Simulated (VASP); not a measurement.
Write the native input for VASP 6.6.1 that does the following.

```yaml
Task: single point
Functional: PBE
Potentials_or_basis: VASP PAW PBE potentials, release 64 (Si, W_sv)
Cutoff: 500 eV
k_mesh: 4 × 4 × 4
Occupations: gaussian, width 0.1 eV
Spin: no spin polarisation
Dipole_correction: no
Further_INCAR_settings: ALGO = Normal; EDIFF = 1e-06; NBANDS = 38
```

The structure of SiW4 lies in POSCAR:

```
SiW4
1.0
    4.6245988500      0.0000000000      0.0000000000
    0.0000000000      4.6245988500      0.0000000000
    0.0000000000      0.0000000000      4.6245988500
Si W
1 4
Direct
    0.0000000000      0.0000000000      0.0000000000
    0.0000000000      0.5000000000      0.5000000000
    0.5000000000      0.0000000000      0.5000000000
    0.5000000000      0.5000000000      0.0000000000
    0.5000000000      0.5000000000      0.5000000000
```

The cell was generated, and may not be a known phase.

The input as run:

INCAR

```
  PREC = Accurate
  ENCUT = 500
  EDIFF = 1E-6
  ISMEAR = 0
  SIGMA = 0.1
  LREAL = False
  LASPH = True
  NELM = 120
  ALGO = Normal
  ISIF = 2
  LWAVE = False
  LCHARG = False
  GGA = PE
  NBANDS = 38
  GGA_COMPAT = False
```

KPOINTS

```
Automatic mesh
0
Gamma
  4 4 4
```

Potentials or basis: VASP PAW PBE potentials, release 64 (Si, W_sv).

Command:

```bash
$ cat potpaw_PBE.64/Si/POTCAR potpaw_PBE.64/W_sv/POTCAR > POTCAR
$ mpirun -np 1 vasp_std > vasp.out
```

Results of the run:

| Property | Result |
| --- | --- |
| Pressure | 16.5 GPa |
| Band gap on the k mesh | zero (bands 30 and 31 overlap by 0.83 eV) |

Caveat: the cell stands under pressure; spin-orbit coupling is left out, which moves the levels of the heavy elements.

It took 60 s on 1 thread of Intel(R) Xeon(R) Processor (Emerald Rapids) (shared host), peak memory 0.21 GiB.
